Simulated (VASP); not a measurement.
# LiNbO3 (R3c) in VASP: settings compared

LiNbO3 is run at these levels: PBE, r2SCAN; tasks: single point.

Program: VASP 6.6.1. These are calculated values, not measurements. Logs are shortened: lines on timing, memory, paths and dates and some standing lists are left out, and cuts for length are marked.

### 1 The cell of the first run

Symmetry: R3c, No. 161, trigonal system. The conventional cell has a = 5.137 Å, b = 5.137 Å, c = 13.885 Å, α = 90.00°, β = 90.00°, γ = 120.00°. Li (site symmetry 3) has 6 O at 2.05 to 2.24 Å within 2.7 Å. Nb (site symmetry 3) has 6 O at 1.88 to 2.14 Å within 2.5 Å. O (site symmetry 1) has 2 Nb at 1.88 to 2.14 Å and 2 Li at 2.05 to 2.24 Å within 2.5 Å.

### 2 Single point, PBE

Input file INCAR:

```
SYSTEM = LiNbO3
PREC = Accurate
ENCUT = 520
EDIFF = 1E-6
ISMEAR = -1
SIGMA = 0.02
LREAL = .False.
LASPH = .True.
NELM = 60
ALGO = Normal
ISIF = 2
LWAVE = .False.
LCHARG = .False.
GGA = PE
NBANDS = 45
```

Input file KPOINTS:

```
regular mesh
0
Gamma
  6 6 6
  0 0 0
```

Input file POSCAR:

```
LiNbO3
1.0
    2.5687004030      1.4830398691      4.6282271846
   -2.5687004030      1.4830398691      4.6282271846
    0.0000000000     -2.9660797383      4.6282271845
Li Nb O
2 2 6
Direct
    0.7821703289      0.7821703289      0.7821703289
    0.2821703289      0.2821703289      0.2821703289
    0.5001763114      0.5001763114      0.5001763114
    1.0001763114      1.0001763114      0.0001763114
    0.6079877643      0.2196418015      0.8620237939
    0.8620237939      0.6079877643      0.2196418015
    0.1079877643      0.3620237939      0.7196418015
    0.2196418015      0.8620237939      0.6079877643
    0.7196418015      0.1079877643      0.3620237939
    0.3620237939      0.7196418015      0.1079877643
```

Potentials or basis: VASP PAW PBE potentials, release 64 (Li_sv, Nb_sv, O).

Run with:

```console
cat potpaw_PBE.64/Li_sv/POTCAR potpaw_PBE.64/Nb_sv/POTCAR potpaw_PBE.64/O/POTCAR > POTCAR
mpirun -np 1 vasp_std > vasp.out
```

OUTCAR:

```text
SYSTEM = LiNbO3
   PREC = Accurate
   ENCUT = 520
   EDIFF = 1E-6
   ISMEAR = -1
   LREAL = .False.
   LASPH = .True.
   NELM = 60
   ISIF = 2
   GGA = PE

 ion  position               nearest neighbor table
   1  0.782  0.782  0.782-   9 2.05   7 2.05  10 2.05   6 2.24   5 2.24   8 2.24
   2  0.282  0.282  0.282-   5 2.05   6 2.05   8 2.05   7 2.24   9 2.24  10 2.24
   3  0.500  0.500  0.500-   5 1.88   8 1.88   6 1.88  10 2.14   9 2.14   7 2.14
   4  0.000  0.000  0.000-   9 1.88  10 1.88   7 1.88   8 2.14   5 2.14   6 2.14
   5  0.608  0.220  0.862-   3 1.88   2 2.05   4 2.14   1 2.24
   6  0.862  0.608  0.220-   3 1.88   2 2.05   4 2.14   1 2.24
   7  0.108  0.362  0.720-   4 1.88   1 2.05   3 2.14   2 2.24
   8  0.220  0.862  0.608-   3 1.88   2 2.05   4 2.14   1 2.24
   9  0.720  0.108  0.362-   4 1.88   1 2.05   3 2.14   2 2.24
  10  0.362  0.720  0.108-   4 1.88   1 2.05   3 2.14   2 2.24

  LATTYP: Found a trigonal (rhomboedric) cell.
 ALAT       =     5.4971006800
 COS(alpha) =     0.5632936358

  Lattice vectors:

 A1 = (   2.5687004030,   1.4830398691,   4.6282271846)
 A2 = (  -2.5687004030,   1.4830398691,   4.6282271846)
 A3 = (   0.0000000000,  -2.9660797383,   4.6282271845)

Analysis of symmetry for initial positions (statically):
=====================================================================
 Subroutine PRICEL returns:
 Original cell was already a primitive cell.

 Routine SETGRP: Setting up the symmetry group for a
 trigonal (rhombohedral) supercell.

 Subroutine GETGRP returns: Found  6 space group operations
 (whereof  3 operations were pure point group operations)
 out of a pool of 12 trial point group operations.

The static configuration has the point symmetry C_3 .
 The point group associated with its full space group is C_3v.

Analysis of symmetry for dynamics (positions and initial velocities):
=====================================================================
 Subroutine PRICEL returns:
 Original cell was already a primitive cell.

 Routine SETGRP: Setting up the symmetry group for a
 trigonal (rhombohedral) supercell.

 Subroutine GETGRP returns: Found  6 space group operations
 (whereof  3 operations were pure point group operations)
 out of a pool of 12 trial point group operations.

The dynamic configuration has the point symmetry C_3 .
 The point group associated with its full space group is C_3v.

 Subroutine INISYM returns: Found  6 space group operations
 (whereof  3 operations are pure point group operations),
 and found     1 'primitive' translations

----------------------------------------------------------------------------------------

                                     Primitive cell

  volume of cell :     105.7870

  direct lattice vectors                    reciprocal lattice vectors
     2.568700403  1.483039869  4.628227185     0.194650960  0.112381784  0.072021817
    -2.568700403  1.483039869  4.628227185    -0.194650960  0.112381784  0.072021817
     0.000000000 -2.966079738  4.628227185     0.000000000 -0.224763569  0.072021817

  length of vectors
     5.497100680  5.497100680  5.497100680     0.236020770  0.236020770  0.236020770

  position of ions in fractional coordinates (direct lattice)
     0.782170329  0.782170329  0.782170329
     0.282170329  0.282170329  0.282170329
     0.500176311  0.500176311  0.500176311
     0.000176311  0.000176311  0.000176311
     0.607987764  0.219641802  0.862023794
     0.862023794  0.607987764  0.219641802
     0.107987764  0.362023794  0.719641802
     0.219641802  0.862023794  0.607987764
     0.719641802  0.107987764  0.362023794
     0.362023794  0.719641802  0.107987764

  ion indices of the primitive-cell ions
   primitive index   ion index
                 1           1
                 2           2
                 3           3
                 4           4
                 5           5
                 6           6
                 7           7
                 8           8
                 9           9
                10          10

----------------------------------------------------------------------------------------

 KPOINTS: regular mesh

Automatic generation of k-mesh.
 Grid dimensions read from file:
 generate k-points for:    6    6    6

 Generating k-lattice:

  Cartesian coordinates                     Fractional coordinates (reciprocal lattice)
     0.032441827  0.018730297  0.012003636     0.166666667 -0.000000000  0.000000000
    -0.032441827  0.018730297  0.012003636    -0.000000000  0.166666667  0.000000000
     0.000000000 -0.037460595  0.012003636    -0.000000000 -0.000000000  0.166666667

  Length of vectors
     0.039336795  0.039336795  0.039336795

  Shift w.r.t. Gamma in fractional coordinates (k-lattice)
     0.000000000  0.000000000  0.000000000

 Subroutine IBZKPT returns following result:
 ===========================================

 Found     32 irreducible k-points:

 Following reciprocal coordinates:
            Coordinates               Weight
  0.000000  0.000000  0.000000      1.000000
  0.166667 -0.000000 -0.000000      6.000000
  0.333333  0.000000  0.000000      6.000000
  0.500000  0.000000 -0.000000      3.000000
  0.166667  0.166667 -0.000000      6.000000
  0.333333  0.166667 -0.000000     12.000000
[... 16 lines left out ...]
  0.500000  0.500000  0.166667      6.000000
 -0.333333  0.500000  0.166667     12.000000
 [... further k-points ...]
   k-points           NKPTS =     32   k-points in BZ     NKDIM =     32   number of bands    NBANDS=     45
   number of dos      NEDOS =    301   number of ions     NIONS =     10
   total plane-waves  NPLWV =  74088
   dimension x,y,z NGX =    42 NGY =   42 NGZ =   42
   dimension x,y,z NGXF=    84 NGYF=   84 NGZF=   84
   ions per type =               2   2   6
   NGX,Y,Z   is equivalent  to a cutoff of  12.70, 12.70, 12.70 a.u.
   NGXF,Y,Z  is equivalent  to a cutoff of  25.40, 25.40, 25.40 a.u.
 SYSTEM =  LiNbO3
   PREC   = accura    normal or accurate (medium, high low for compatibility)
   ISTART =      0    job   : 0-new  1-cont  2-samecut
   ICHARG =      2    charge: 1-file 2-atom 10-const
   ISPIN  =      1    spin polarized calculation?
   LNONCOLLINEAR =      F non collinear calculations
   LSORBIT =      F    spin-orbit coupling
   LASPH  =      T    aspherical Exc in radial PAW
   ENCUT  =  520.0 eV  38.22 Ry    6.18 a.u.  10.22 10.22 10.22*2*pi/ulx,y,z
   NELM   =     60;   NELMIN=  2; NELMDL= -5     # of ELM steps
   EDIFF  = 0.1E-05   stopping-criterion for ELM
   LREAL  =      F    real-space projection
   EDIFFG = 0.1E-04   stopping-criterion for IOM
   NSW    =      0    number of steps for IOM
   IBRION =     -1    ionic relax: 0-MD 1-quasi-New 2-CG
   NFREE  =      0    steps in history (QN), initial steepest desc. (CG)
   ISIF   =      2    stress and relaxation
   ISYM   =      2    0-nonsym 1-usesym 2-fastsym
   POTIM  = 0.5000    time-step for ionic-motion
   TEBEG  =    0.0;   TEEND  =   0.0 temperature during run
   PSTRESS=    0.0 pullay stress
   NELECT =      68.0000    total number of electrons
   NUPDOWN=      -1.0000    fix difference up-down
   EMIN   =  10.00;   EMAX   =-10.00  energy-range for DOS
   EFERMI =   0.00;   METHOD = LEGACY
   ISMEAR =    -1;   SIGMA  =   0.02  broadening in eV -4-tet -1-fermi 0-gaus
   EFERMI_NEDOS =   21; number of points for ismear=-14 and -15
   IALGO  =     38    algorithm
   IMIX   =      4    mixing-type and parameters
     AMIX     =   0.40;   BMIX     =  1.00
     AMIX_MAG =   1.60;   BMIX_MAG =  1.00
  volume/ion in A,a.u.               =      10.58        71.39
  Fermi-wavevector in a.u.,A,eV,Ry     =   1.412864  2.669926 27.159747  1.996185
  Thomas-Fermi vector in A             =   2.534569
   LORBIT       =      0    0 simple, 1 ext, 2 COOP (PROOUT), +10 PAW based schemes
   GGA     = PE    functional components
   LHFCALC =     F    Hartree Fock is set to
   AEXX    =    0.0000 exact exchange contribution
   IVDW    =     0    specifies the selected vdW correction
   LEPSILON=     F    determine dielectric tensor
   LRPA    =     F    only Hartree local field effects (RPA)
 non-spin polarized calculation
  energy-cutoff  :      520.00
  volume of cell :      105.79
 maximum number of plane-waves:      2892
 NGX is ok and might be reduce to    42
   NGX = 21   NGY = 21   NGZ = 21

 number of electron      67.9999997 magnetization

 Free energy of the ion-electron system (eV)
  ---------------------------------------------------
  ext. energy  EPLUGINS =         0.00000000
  ---------------------------------------------------
  free energy    TOTEN  =       -80.00738294 eV

  energy without entropy =      -80.00738294  energy(sigma->0) =      -80.00738294

 E-fermi :   4.1620     XC(G=0): -10.8270

 val. band max:        3.5814821841   @ k =   0.1667   0.1667   0.1667
 cond. band min:       7.1924942536   @ k =   0.5000   0.3333   0.0000
 fundamental gap:      3.6110120695
 Fermi energy:         4.1620121482

 k-point     1 :       0.0000    0.0000    0.0000
  band No.  band energies     occupation
      1     -50.5855      2.00000
      2     -50.5700      2.00000
      3     -38.9508      2.00000
      4     -38.9483      2.00000
      5     -26.8899      2.00000
      6     -26.8899      2.00000
[... 37 lines left out ...]
     44      13.5000      0.00000
     45      13.5801      0.00000

 k-point     2 :       0.1667   -0.0000   -0.0000
  band No.  band energies     occupation
      1     -50.5845      2.00000
      2     -50.5711      2.00000
      3     -38.9507      2.00000
      4     -38.9484      2.00000
      5     -26.8813      2.00000
      6     -26.8799      2.00000
[... 37 lines left out ...]
     44      13.4129      0.00000
     45      13.4541      0.00000

 k-point     3 :       0.3333    0.0000    0.0000
  band No.  band energies     occupation
      1     -50.5816      2.00000
      2     -50.5739      2.00000
      3     -38.9503      2.00000
      4     -38.9490      2.00000
      5     -26.8559      2.00000
      6     -26.8521      2.00000
[... 37 lines left out ...]
     44      13.2228      0.00000
     45      13.2757      0.00000

 k-point     4 :       0.5000    0.0000   -0.0000
  band No.  band energies     occupation
      1     -50.5777      2.00000
      2     -50.5777      2.00000
      3     -38.9496      2.00000
      4     -38.9496      2.00000
      5     -26.8179      2.00000
      6     -26.8179      2.00000
[... 901 lines left out ...]
     44      13.1862      0.00000
     45      13.4371      0.00000

 k-point    23 :       0.5000    0.5000    0.1667
  band No.  band energies     occupation
      1     -50.5800      2.00000
      2     -50.5755      2.00000
      3     -38.9501      2.00000
      4     -38.9492      2.00000
      5     -26.8894      2.00000
      6     -26.8803      2.00000
[... 37 lines left out ...]
     44      13.1951      0.00000
     45      13.7153      0.00000

 k-point    24 :      -0.3333    0.5000    0.1667
  band No.  band energies     occupation
      1     -50.5790      2.00000
      2     -50.5764      2.00000
      3     -38.9499      2.00000
      4     -38.9494      2.00000
      5     -26.8925      2.00000
      6     -26.8908      2.00000
[... 37 lines left out ...]
     44      13.1300      0.00000
     45      14.2124      0.00000

 [... further k-points ...]

------------------------ aborting loop because EDIFF is reached ----------------------------------------

  FORCE on cell =-STRESS in cart. coord.  units (eV):
  Direction    XX          YY          ZZ          XY          YZ          ZX
  --------------------------------------------------------------------------------------
  -------------------------------------------------------------------------------------
  Total        2.6337539      2.6337539      2.5020193      0.0000000      0.0000000      0.0000000
  in kB       39.8890386     39.8890386     37.8938771      0.0000000      0.0000000      0.0000000
  external PRESSURE =      39.2239847 kB  Pullay stress =       0.0000000 kB

 VOLUME and BASIS-vectors are now :
 -----------------------------------------------------------------------------
  energy-cutoff  :      520.00
  volume of cell :      105.79
      direct lattice vectors                 reciprocal lattice vectors
     2.568700403  1.483039869  4.628227185     0.194650960  0.112381784  0.072021817
    -2.568700403  1.483039869  4.628227185    -0.194650960  0.112381784  0.072021817
     0.000000000 -2.966079738  4.628227185     0.000000000 -0.224763569  0.072021817

 POSITION                                       TOTAL-FORCE (eV/Angst)
 -----------------------------------------------------------------------------------
      0.00000     -0.00000     10.86019         0.000000      0.000000     -0.006608
      0.00000     -0.00000      3.91785         0.000000      0.000000     -0.006608
      0.00000     -0.00000      6.94479         0.000000      0.000000     -0.107377
      0.00000     -0.00000      0.00245         0.000000      0.000000     -0.107377
      0.99754     -1.32942      7.82010         0.023546     -0.105813      0.037995
      0.65254      1.52861      7.82010         0.079864      0.073298      0.037995
     -0.65254     -1.43747      5.50599        -0.079864      0.073298      0.037995
     -1.65009     -0.19919      7.82010        -0.103410      0.032515      0.037995
      1.57116      0.15362      5.50599        -0.023546     -0.105813      0.037995
     -0.91861      1.28385      5.50599         0.103410      0.032515      0.037995
 -----------------------------------------------------------------------------------
    total drift:                               -0.000000     -0.000001     -0.000331

  FREE ENERGIE OF THE ION-ELECTRON SYSTEM (eV)
  ---------------------------------------------------
  free  energy   TOTEN  =       -80.0073829385 eV

  energy  without entropy=      -80.0073829385  energy(sigma->0) =      -80.00738294
```

Wall time 6.8 min (1 thread of AMD EPYC 7R13, shared host); peak memory 0.32 GiB.

What came out:

```
Free energy            : -80.0074 eV
Largest force          : 0.115 eV/Å
Band gap on the k mesh : 3.61 eV (least direct gap 3.64 eV)
```

Forces on the atoms (eV/Å):
```
Li   0.000  0.000 -0.007
Li   0.000  0.000 -0.007
Nb   0.000  0.000 -0.107
Nb   0.000  0.000 -0.107
O    0.024 -0.106  0.038
O    0.080  0.073  0.038
O   -0.080  0.073  0.038
O   -0.103  0.033  0.038
O   -0.024 -0.106  0.038
O    0.103  0.033  0.038
```

Caveat: the cutoff is under 1.25 times the usual one of these potentials, so pressure, stress and relaxed cells hold a basis-set (Pulay) error. A k mesh can miss the band edges.

### 3 Single point, PBE

This run uses another cell than the first one, of 10.90 Å³/atom.

Input file INCAR:

```
ALGO     = Normal         # electronic algorithm
EDIFF    = 1E-6           # SCF threshold, eV
ENCUT    = 520            # plane-wave cutoff, eV
GGA      = PE             # functional
ISIF     = 2              # what is computed and relaxed
ISMEAR   = -1             # smearing method
LASPH    = True           # aspherical terms in the spheres
LCHARG   = False          # write CHGCAR
LREAL    = False          # projectors in reciprocal space
LWAVE    = False          # write WAVECAR
NBANDS   = 45             # bands
NELM     = 100            # most SCF steps
PREC     = Accurate       # precision mode
SIGMA    = 0.02           # smearing width, eV
```

Input file KPOINTS:

```
k-points
0
Gamma
  6 6 6
```

Input file POSCAR:

```
LiNbO3
1.0
    2.5951448978      1.4983076053      4.6717952391
   -2.5951448978      1.4983076053      4.6717952391
    0.0000000000     -2.9966152107      4.6717952391
Li Nb O
2 2 6
Direct
    0.7816240649      0.7816240649      0.7816240649
    0.2816240649      0.2816240649      0.2816240649
    0.5004839067      0.5004839067      0.5004839067
    1.0004839067      1.0004839067      0.0004839067
    0.6107801021      0.2211568667      0.8579550596
    0.8579550596      0.6107801021      0.2211568667
    0.1107801021      0.3579550596      0.7211568667
    0.2211568667      0.8579550596      0.6107801021
    0.7211568667      0.1107801021      0.3579550596
    0.3579550596      0.7211568667      0.1107801021
```

Potentials or basis: VASP PAW PBE potentials, release 64 (Li_sv, Nb_sv, O).

Run with:

```console
cat potpaw_PBE.64/Li_sv/POTCAR potpaw_PBE.64/Nb_sv/POTCAR potpaw_PBE.64/O/POTCAR > POTCAR
mpirun -np 1 vasp_std > vasp.out
```

Run time: 6.3 min. Hardware: 1 thread of AMD EPYC 7R13, shared host; peak memory 0.32 GiB.

Results (log left out):

- Free energy: -80.0422 eV
- Largest force: 0.024 eV/Å
- Band gap on the k mesh: 3.55 eV (least direct gap 3.57 eV)

Forces in eV/Å, atoms in the order of the input:
```
Li   0.000  0.000  0.005
Li   0.000  0.000  0.005
Nb   0.000  0.000 -0.024
Nb   0.000  0.000 -0.024
O    0.003  0.004  0.006
O   -0.005  0.000  0.006
O    0.005  0.000  0.006
O    0.002 -0.004  0.006
O   -0.003  0.004  0.006
O   -0.002 -0.004  0.006
```

Levels at points of the mesh, in eV from the valence-band top:
| k point | band 31 | band 32 | band 33 | band 34 | band 35 | band 36 | band 37 | band 38 |
| --- | --- | --- | --- | --- | --- | --- | --- | --- |
| (0.00, 0.00, 0.00) | -0.70 | -0.50 | 0.00 | 0.00 | 3.57 | 3.57 | 4.03 | 5.07 |
| (0.50, 0.00, 0.00) | -0.30 | -0.30 | -0.22 | -0.22 | 3.83 | 3.83 | 4.63 | 4.63 |
| (0.50, 0.50, 0.00) | -0.69 | -0.67 | -0.50 | -0.19 | 3.65 | 4.09 | 4.53 | 4.58 |
| (0.50, 0.50, 0.50) | -0.31 | -0.31 | -0.31 | -0.31 | 4.55 | 4.55 | 4.75 | 4.75 |

Caveat: the cutoff is under 1.25 times the usual one of these potentials, so pressure, stress and relaxed cells hold a basis-set (Pulay) error. A k mesh can miss the band edges.

[end of part 1 of 2]
